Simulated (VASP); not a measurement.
Runs of VASP 6.6.1 on Ag. The structure is that of space group P6_3/mmc (No. 194), or close to it. The cells are those of the table. This isn't the form of Ag at room conditions, which is fcc.

```csv
task,cell,k mesh,cutoff (eV),gap on the mesh (eV),pressure (GPa)
single point,"a = 2.904, b = 2.904, c = 4.748 Å, angles 90.0, 90.0, 120.0°, 2 atoms",24 × 24 × 12,520,none,0.0
single point,"a = 2.933, b = 2.933, c = 4.715 Å, angles 90.0, 90.0, 120.0°, 2 atoms",24 × 24 × 12,520,none,-1.2
single point,"a = 2.991, b = 2.991, c = 4.662 Å, angles 90.0, 90.0, 120.0°, 2 atoms",24 × 24 × 12,520,none,-3.4
single point,"a = 2.875, b = 2.875, c = 4.794 Å, angles 90.0, 90.0, 120.0°, 2 atoms",24 × 24 × 12,520,none,(a)
relaxation of cell and atoms,"relaxed to 90 GPa from a = 2.606, b = 2.606, c = 4.258 Å, angles 90.0, 90.0, 120.0°, 2 atoms",18 × 18 × 10,550,none,90.0
```

Alike in all rows: level r2SCAN; potentials or basis VASP PAW PBE potentials, release 64 (Ag); no spin polarisation; smearing gaussian 0.1 eV.

Question: Fill in the values left out.

Answer: (a) 1.2.

Caveats: the PAW data sets were made with another functional, which shifts forces and pressure a little; the cell stands under tension (at least some runs); the cell is relaxed towards a set pressure, so the run minimises the enthalpy, not the energy (at least some runs).

A k mesh can miss the band edges, and the runs leave out spin-orbit coupling on Ag.

A gap of «none» marks levels without a gap at the run's occupations.

Wall times with 2 atoms in the input: r2SCAN cell relaxation, 11 min; r2SCAN single point (4 runs), 3.5 to 17 min each. They ran on one MPI rank of Intel Xeon 6975P-C (Granite Rapids) or Intel Xeon 8259CL. Launch command: `mpirun -np 1 vasp_std > vasp.out`. Each time covers all that its run computed. The hosts were shared with other jobs.
